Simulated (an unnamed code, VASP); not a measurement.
Given: the input of a run of VASP 6.6.1 on Zr.

File INCAR:

```
SYSTEM = Zr
PREC = Accurate
ENCUT = 600
EDIFF = 1E-7
ISMEAR = -1
SIGMA = 0.05
LREAL = .FALSE.
LASPH = .TRUE.
NELM = 80
ALGO = Normal
ISIF = 3
LWAVE = .FALSE.
LCHARG = .FALSE.
GGA = RP
IVDW = 12
IBRION = 2
NSW = 80
EDIFFG = -0.02
```

File KPOINTS:

```
Automatic mesh
0
G
  9 9 5
  0 0 0
```

Contents of POSCAR:

```
Zr
1.0
    3.2320000000      0.0000000000      0.0000000000
   -1.6160000000      2.7989941050      0.0000000000
    0.0000000000      0.0000000000      5.1470000000
Zr
2
Direct
    0.6666666667      0.3333333333      0.7500000000
    0.3333333333      0.6666666667      0.2500000000
```

Potentials or basis: VASP PAW PBE potentials, release 64 (Zr_sv).

Launch:

```console
$ cat potpaw_PBE.64/Zr_sv/POTCAR > POTCAR
$ mpirun -np 1 vasp_std > vasp.out
```

Task: Set up the same calculation for the unnamed code. Potentials there: all-electron LAPW, scalar-relativistic.

Result: As run (the cutoff follows the program's own potentials):

The input input.yaml:

```yaml
crystal:
  lattice:
    - [3.232, 0.0, 0.0]
    - [-1.616, 2.798994105, 0.0]
    - [0.0, 0.0, 5.147]
  atoms:
    - { symbol: Zr, position: [0.6666666667, 0.3333333333, 0.75] }
    - { symbol: Zr, position: [0.3333333333, 0.6666666667, 0.25] }
kpoints:
  mp_grid: { grid: [9, 9, 5] }
scf:
  occupations: { method: fermi_dirac, width: 0.05 }
hamiltonian:
  xc: rpbe
  dispersion: d3bj
  pseudopotentials: { kind: all_electron, lapw: { basis_error: 0.001 } }
output:
  forces: true
  stress: true
relax:
  f_tol: 0.02
  max_steps: 60
  cell: {}
```

Potentials or basis: all-electron LAPW, scalar-relativistic.

The run is started by

```sh
$ dft run input.yaml --threads 1 --pin off --max-ram 3072MiB --backend cpu --events-out ev --progress --plain --runs-dir out
```

Both were run:

|  | VASP | unnamed code | unnamed code less VASP |
| --- | --- | --- | --- |
| relaxed volume (Å³/atom) | 17.44 | 17.43 | -0.012 |
| relaxed cell length with the largest relative difference (Å) | 2.897 | 2.895 | -0.0016 |

VASP's potentials were made for PBE, not for RPBE. The unnamed code ran all-electron here, and VASP with PAW potentials.

Noted on VASP's run: the volume moved by over 15 %. Noted on the unnamed code's run: the volume moved by over 15 %.

Run times:

|  | VASP | unnamed code |
| --- | --- | --- |
| wall time | not given | 30 s |
| run on | 1 core | 1 thread |
| processor | Intel Xeon 8259CL | Arm Neoverse V1 |
| launch command | `mpirun -np 1 vasp_std > vasp.out` | `dft run input.yaml --threads 1 --pin off --max-ram 3072MiB --backend cpu --events-out ev --progress --plain --runs-dir out` |

Each time is that of a single run on a shared host, so it is rough. The unnamed code's time covers its whole relaxation, of 6 steps. The unnamed code was a development build. These times show the scale of the cost.
